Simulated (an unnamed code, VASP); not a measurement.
## One calculation of Ti, two programs

```
CELL_PARAMETERS angstrom
0.00000 2.03000 2.06045
2.03000 0.00000 2.06045
2.03000 2.03000 0.00000
ATOMIC_POSITIONS crystal
Ti 0.00000 0.00000 0.00000
```

Change from the starting cell: strain +0.000 along x and y, +0.015 along z, atoms carried along.

Alike in both runs: task single point; functional r2SCAN; k mesh 20 × 20 × 20; occupations gaussian, width 0.15 eV; no spin polarisation.

|  | VASP | unnamed code |
| --- | --- | --- |
| version | VASP 6.6.1 | unnamed code |
| potentials or method | VASP PAW PBE potentials, release 64 (Ti_sv) | scalar-relativistic, plane waves, PAW |
| plane-wave cutoff (eV) | 520 | 500 |
| valence electrons in the cell | 12 | 12 |

VASP gave:

- gap on the k mesh at the Fermi level (eV): none
- pressure (GPa): 3.0
- traceless stress, the component that is largest in VASP (GPa): -0.34

Task: Estimate the unnamed code's values.

Result: gap on the k mesh at the Fermi level (eV): none; pressure (GPa): 2.6; traceless stress, the component that is largest in VASP (GPa): -0.34.

VASP's potentials were made for PBE, not for r2SCAN. A gap of «none» marks a metal or a gap that the smearing closes.

How long it took:

- unnamed code: 11 s of wall time on 1 thread of an Arm Neoverse V2, started by `dft run input.yaml --threads 1 --pin off --max-ram 2560MiB --backend cpu --events-out ev --progress --plain --runs-dir out`.

Each time is that of a single run on a shared host, so it is rough. A run may also have computed things that aren't shown. The unnamed code was a development build.
